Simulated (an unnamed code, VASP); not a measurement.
**Al5As in VASP and in the unnamed code**

```
Al As
1.0
     5.60558    0.00000    0.00000
     0.00000    5.60558    0.00000
     0.00000    0.00000    3.81811
Al As
5 1
Direct
  0.23494 0.50000 0.00000
  0.76506 0.50000 0.00000
  0.50000 0.23494 0.00000
  0.50000 0.76506 0.00000
  0.00000 0.00000 0.50000
  0.50000 0.50000 0.00000
```

Alike in both runs: task relaxation of cell and atoms; functional PBE; k mesh 4 × 4 × 4; occupations gaussian, width 0.1 eV; no spin polarisation.

|  | VASP | unnamed code |
| --- | --- | --- |
| version | VASP 6.6.1 | unnamed code |
| potentials or method | VASP PAW PBE potentials, release 64 (Al, As), cutoff 600 eV | scalar-relativistic, plane waves, PAW |
| valence electrons in the cell | 20 | 30 |

```csv
,VASP,unnamed code,unnamed code less VASP
"gap on the k mesh at the Fermi level, each at its own relaxed structure (eV)",none,none,-
relaxed volume (Å³/atom),25.91,25.65,-0.262
relaxed length of the cell vector where the two differ most in proportion (Å),7.418,7.392,-0.0259
```

A gap of «none» marks a metal or a gap that the smearing closes. VASP's potentials hold 20 valence electrons a cell and the unnamed code's 30, so a difference there can come from the potentials and not from the codes.

The k mesh is coarse, so the values compare programs but aren't converged. Noted on VASP's run: the volume moved by over 15 %.

How long it took:

|  | VASP | unnamed code |
| --- | --- | --- |
| wall time | not given | 58 s |
| run on | 1 core | 1 thread |
| processor | Intel Xeon 6975P-C (Granite Rapids) | Arm Neoverse V1 |
| launch command | `mpirun -np 1 vasp_std > vasp.out` | `dft run input.yaml --threads 1 --pin off --max-ram 2560MiB --backend cpu --events-out ev --progress --plain --runs-dir out` |

Each time is that of a single run on a shared host, so it is rough. The unnamed code's time covers its whole relaxation, of 14 steps. The unnamed code was a development build. These times show the scale of the cost.
